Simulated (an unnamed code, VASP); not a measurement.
# One calculation of Mo, two programs

```
Mo
1.0
    -1.58381    1.58381    1.58381
     1.58381   -1.58381    1.58381
     1.58381    1.58381   -1.58381
Mo
1
Direct
  0.00000 0.00000 0.00000
```

Alike in both runs: task single point; functional PBE; dispersion D3(BJ); k mesh 8 × 8 × 8; occupations gaussian, width 0.1 eV; no spin polarisation.

|  | VASP | unnamed code |
| --- | --- | --- |
| version | VASP 6.6.1 | unnamed code |
| potentials or method | VASP PAW PBE potentials, release 64 (Mo_sv) | scalar-relativistic, plane waves, PAW |
| plane-wave cutoff (eV) | 500 | 420 |
| valence electrons in the cell | 14 | 14 |

VASP gave:

| Item | Value |
| --- | --- |
| gap on the k mesh at the Fermi level (eV) | none |
| pressure (GPa) | -7.9 |

Task: Estimate the unnamed code's values.

Result: gap on the k mesh at the Fermi level (eV): none; pressure (GPa): -8.5.

A gap of «none» marks a metal or a gap that the smearing closes.
